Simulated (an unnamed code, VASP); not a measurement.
# ZnO: VASP beside the unnamed code

INCAR

```
SYSTEM = ZnO
PREC = Accurate ; ENCUT = 600
EDIFF = 1E-6 ; ISMEAR = -1
SIGMA = 0.08 ; LREAL = .FALSE.
LASPH = .TRUE. ; NELM = 80
ALGO = Normal ; ISIF = 3
LWAVE = .FALSE. ; LCHARG = .FALSE.
GGA = PS ; IBRION = 2
NSW = 100 ; EDIFFG = -0.002
```

File KPOINTS:

```
Automatic mesh
0
G
  14 14 8
  0 0 0
```

File POSCAR:

```
ZnO
1.0
    3.2493080000      0.0000000000      0.0000000000
   -1.6246540000      2.8139832727      0.0000000000
    0.0000000000      0.0000000000      5.2057090000
Zn O
2 2
Direct
    0.3333333333      0.6666666667      0.5000000000
    0.6666666667      0.3333333333      0.0000000000
    0.6666666667      0.3333333333      0.3790100000
    0.3333333333      0.6666666667      0.8790100000
```

Input for the unnamed code:

```yaml
crystal:
  lattice:
    - [3.24930799999, 0.0, 0.0]
    - [-1.624654, 2.81398327271, 0.0]
    - [0.0, 0.0, 5.205709]
  atoms:
    - { symbol: Zn, position: [0.333333333333, 0.666666666667, 0.5] }
    - { symbol: Zn, position: [0.666666666667, 0.333333333333, 0.0] }
    - { symbol: O, position: [0.666666666667, 0.333333333333, 0.37901] }
    - { symbol: O, position: [0.333333333333, 0.666666666667, 0.87901] }
kpoints:
  mp_grid: { grid: [14, 14, 8] }
scf:
  occupations: { method: fermi_dirac, width: 0.08 }
hamiltonian:
  xc: pbesol
  pseudopotentials: { kind: paw }
relax:
  f_tol: 0.002
  max_steps: 80
  cell: {}
output:
  forces: true
  stress: true
```

Alike in both runs: task relaxation of cell and atoms; functional PBEsol; k mesh 14 × 14 × 8; occupations fermi-dirac, width 0.08 eV; no spin polarisation.

|  | VASP | unnamed code |
| --- | --- | --- |
| version | VASP 6.6.1 | unnamed code |
| potentials or method | VASP PAW PBE potentials, release 64 (Zn, O) | PAW with the unnamed code's default frozen-core files, scalar-relativistic |
| plane-wave cutoff (eV) | 600 | 420 |
| valence electrons in the cell | 36 | 36 |

VASP gave:

* relaxed volume (Å³/atom): 11.85
* relaxed length of the cell vector where the two differ most in proportion (Å): 5.225

Problem. What did the unnamed code give for the same quantities?

Solution. Relaxed volume (Å³/atom): 11.78; relaxed length of the cell vector where the two differ most in proportion (Å): 5.214.

VASP's potentials were made for PBE, not for PBEsol.

Time and hardware:

|  | VASP | unnamed code |
| --- | --- | --- |
| wall time | not given | 55 s |
| run on | 1 core | 1 thread |
| processor | AMD EPYC 9755 | Arm Neoverse V2 |
| launch command | `mpirun -np 1 vasp_std > vasp.out` | `dft run input.yaml --threads 1 --pin off --max-ram 3072MiB --backend cpu --events-out ev --progress --plain --runs-dir out` |

Each time is that of a single run on a host shared with other jobs, which can slow it. The unnamed code's time covers its whole relaxation, of 7 steps. The unnamed code was a development build. These times show the scale of the cost.
